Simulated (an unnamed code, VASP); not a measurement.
Two plane-wave programs on SiC

```xyz
20
Lattice="3.0769 0.0000 0.0000 0.0000 5.0449 0.0000 0.0000 0.0000 25.5468" Properties=species:S:1:pos:R:3 pbc="T T T"
Si    1.5384   -0.1162    7.2562
Si    0.0000    2.5704    7.8236
Si    3.0769   -0.0261    9.6828
Si    1.5384    2.5214   10.5490
Si    1.5384   -0.0133   12.3301
Si    3.0769    2.5092   13.2167
Si    3.0769   -0.0011   14.9978
Si    1.5384    2.4963   15.8640
Si    1.5384    0.0480   17.7232
Si    3.0769    2.4063   18.2906
C     1.5384    3.2045    7.0867
C     0.0000    0.6827    7.8575
C     3.0769    3.1342    9.6713
C     1.5384    0.6200   10.5452
C     1.5384    3.1371   12.3377
C     3.0769    0.6147   13.2092
C     3.0769    3.1424   15.0016
C     1.5384    0.6118   15.8755
C     1.5384    3.2051   17.6893
C     3.0769    0.6821   18.4602
```

Alike in both runs: functional PBEsol; k mesh 8 × 6 × 1; occupations gaussian, width 0.03 eV; no spin polarisation.

The unnamed code relaxed the structure, and its values are those at the end. VASP's run is a single point on that final structure, the one shown.

```csv
,VASP,unnamed code
version,VASP 6.6.1,unnamed code
potentials or method,"VASP PAW PBE potentials, release 64 (Si, C)","scalar-relativistic, plane waves, PAW"
plane-wave cutoff (eV),520,420
valence electrons in the cell,80,80
```

The unnamed code gave:

```
gap on the k mesh at the Fermi level (eV) : 1.52
least direct gap on the mesh (eV)         : 1.81
rms of the force components (eV/Å)        : 0.002
```

Problem. Estimate VASP's values.

Solution. gap on the k mesh at the Fermi level (eV): 1.50; least direct gap on the mesh (eV): 1.79; rms of the force components (eV/Å): 0.011.

VASP's potentials were made for PBE, not for PBEsol, and the unnamed code warns of the same on its side. With one functional, cell and mesh, what is left measures potentials, basis and numerics. The unnamed code's warnings: xc potential rough in thin density.

How long it took:

- unnamed code: 23 s of wall time on 4 threads of an Intel Xeon 6975P-C (Granite Rapids), started by `dft run input.yaml --threads 4 --pin off --max-ram 10240MiB --backend cpu --events-out ev --progress --plain --runs-dir out`.

Each time is that of a single run on a shared host, so it is rough. The unnamed code's time covers its whole relaxation, of 3 steps. The unnamed code was a development build. These times show the scale of the cost.
